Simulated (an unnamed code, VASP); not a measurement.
# Two plane-wave programs on Hf2ZrTe6

```
Zr Hf Te
1.0
     6.89491    0.00000    0.00000
    -3.44745    5.97117    0.00000
     0.00000    0.00000    7.15805
Zr Hf Te
1 2 6
Cartesian
  0.0000 0.0000 0.0000
  3.4475 1.9904 0.0000
  0.0000 3.9808 0.0000
  1.1565 2.0031 5.3804
  -2.2909 3.9680 5.3804
  4.5819 0.0000 5.3804
  -1.1565 2.0031 1.7777
  2.2909 3.9680 1.7777
  2.3130 0.0000 1.7777
```

Alike in both runs: functional PBE; k mesh 6 × 6 × 6; occupations gaussian, width 0.1 eV; no spin polarisation.

The unnamed code relaxed the structure, and its values are those at the end. VASP's run is a single point on that final structure, the one shown.

|  | VASP | unnamed code |
| --- | --- | --- |
| version | VASP 6.6.1 | unnamed code |
| potentials or method | VASP PAW PBE potentials, release 64 (Zr_sv, Hf_pv, Te), cutoff 520 eV | scalar-relativistic, plane waves, PAW |
| valence electrons in the cell | 68 | 160 |

```tsv
	VASP	unnamed code	unnamed code less VASP
gap on the k mesh at the Fermi level (eV)	none	none	-
pressure (GPa)	-0.1	0.0	+0.11
rms of the force components (eV/Å)	0.010	0.000	-0.0096
```

A gap of «none» marks a metal or a gap that the smearing closes. The functional is the same, so the differences come from potentials, cutoffs and numerics. VASP's potentials hold 68 valence electrons a cell and the unnamed code's 160, so a difference there can come from the potentials and not from the codes.

Spin-orbit coupling is off throughout.

Run times:

|  | unnamed code | VASP |
| --- | --- | --- |
| wall time | 5.8 min | not given |
| run on | 1 thread | 1 core |
| processor | Arm Neoverse V2 | Intel Xeon 6975P-C |
| launch command | `dft run input.yaml --threads 1 --pin off --max-ram 2560MiB --backend cpu --events-out ev --progress --plain --runs-dir out` | `mpirun -np 1 vasp_std > vasp.out` |

Each run was timed once on a shared host, so it is rough. The unnamed code's time covers its whole relaxation, of 7 steps. The unnamed code was a development build. These times show the scale of the cost.
